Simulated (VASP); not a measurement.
Runs of VASP 6.6.1 on TmC. The structure is that of space group F-43m (No. 216), or close to it. The cells are those of the table. 

| task | cell | k mesh for the DOS | occupations for the DOS | gap on the mesh (eV) | pressure (GPa) | moment (μB) |
| --- | --- | --- | --- | --- | --- | --- |
| single point | a = 3.807 Å, angles 60.0°, 2 atoms | - | - | none | -4.9 | (a) |
| single point | a = 3.712 Å, angles 60.0°, 2 atoms | - | - | none | 0.9 | 1.83 |
| density of states | a = 3.712 Å, angles 60.0°, 2 atoms | 15 × 15 × 15 | tetrahedron | - | - | 1.83 |
| single point | a = 3.662 Å, angles 60.0°, 2 atoms | - | - | none | (b) | 1.77 |

Alike in all rows: level PBEsol; potentials or basis VASP PAW PBE potentials, release 64 (Tm, C); spin collinear, ferromagnetic start; k mesh 10 × 10 × 10; cutoff (eV) 520; smearing gaussian 0.05 eV.

Question: Estimate the missing entries.

Answer: (a) 1.91; (b) 4.2.

Caveats: the magnetic or orbital state may not be the lowest; the PAW data sets were made with another functional, which shifts forces and pressure a little; spin-orbit coupling is left out, which moves the levels of the heavy elements; without U or exact exchange the f levels are misplaced, which can close gaps and shift moments and volumes; tetrahedron occupations give inexact forces and stress in metals (some runs).

A k mesh can miss the band edges, and the runs leave out spin-orbit coupling on Tm.

A gap of «none» marks levels without a gap at the run's occupations.

Timing: 4 timed runs behind this (inputs of 2 atoms) needed 3.5 to 15 min of wall time each, on one MPI rank of Intel Xeon Platinum 8488C (Sapphire Rapids). Launch command: `mpirun -np 1 vasp_std > vasp.out`. The hosts were shared with other jobs, which can slow a run.
